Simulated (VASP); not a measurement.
Write the native input for VASP 6.6.1 that does the following.

- Task: single point
- Functional: PBE
- Potentials or basis: VASP PAW PBE potentials, release 64 (Cd, S)
- Cutoff: 500 eV
- k mesh: 8 × 8 × 8
- Occupations: gaussian, width 0.01 eV
- Spin: no spin polarisation
- Dipole correction: no
- Further INCAR settings: ALGO = Normal; EDIFF = 1e-06; NBANDS = 16

The structure of CdS lies in POSCAR:

```
CdS
1.0
    0.0000000000      2.9930180601      2.9216550243
    2.9930180601      0.0000000000      2.9216550243
    2.9930180601      2.9930180601      0.0000000000
Cd S
1 1
Direct
    0.0000000000      0.0000000000      0.0000000000
    0.2500000000      0.2500000000      0.2500000000
```

These files were run (other wordings do the same):

INCAR

```
  PREC = Accurate
  ENCUT = 500
  EDIFF = 1E-6
  ISMEAR = 0
  SIGMA = 0.01
  LREAL = F
  LASPH = T
  NELM = 120
  ALGO = Normal
  ISIF = 2
  LWAVE = F
  LCHARG = T
  GGA = PE
  LELF = T
  LVHAR = T
  NBANDS = 16
  GGA_COMPAT = F
```

KPOINTS

```
Automatic mesh
0
Gamma
  8 8 8
```

Potentials or basis: VASP PAW PBE potentials, release 64 (Cd, S).

Command:

```sh
$ cat potpaw_PBE.64/Cd/POTCAR potpaw_PBE.64/S/POTCAR > POTCAR
$ mpirun -np 1 vasp_std > vasp.out
```

It gave:

```json
{"Pressure": "-0.1 GPa", "Band gap on the k mesh": "0.98 eV"}
```

It took 98 s on 1 thread of AMD EPYC 7R13, on a shared host, peak memory 0.17 GiB.
